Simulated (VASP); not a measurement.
Here is a VASP 6.6.1 calculation.

INCAR

```
  PREC = Accurate
  ENCUT = 500
  EDIFF = 1E-6
  ISMEAR = 1
  SIGMA = 0.05
  LREAL = False
  LASPH = True
  NELM = 120
  ALGO = Normal
  ISIF = 2
  LWAVE = False
  LCHARG = False
  NBANDS = 17
  GGA_COMPAT = False
```

KPOINTS

```
regular mesh
0
Gamma
  12 12 6
```

File POSCAR:

```
Pt
1.0
    2.7606656200      0.0000000000      0.0000000000
   -1.3803328100      2.3908065500      0.0000000000
    0.0000000000      0.0000000000      4.7921340000
Pt
2
Direct
    0.6666666667      0.3333333333      0.7500000000
    0.3333333333      0.6666666667      0.2500000000
```

Potentials or basis: VASP PAW LDA potentials, release 64 (Pt).

Command:

```sh
$ cat potpaw_LDA.64/Pt/POTCAR > POTCAR
$ mpirun -np 1 vasp_std > vasp.out
```

(1) Predict the band gap on the k mesh.

(2) Estimate the pressure.

Results:

(1) zero (bands 10 and 11 overlap by 1.27 eV).

(2) -15.3 GPa.

Caveat: the cell stands under tension; spin-orbit coupling is left out, which moves the levels of the heavy elements.

Timing: the LDA single point behind this (2 atoms in its input) took 14 s of wall time on one MPI rank of Intel Xeon 8481C. The host was shared, so the time is rough.
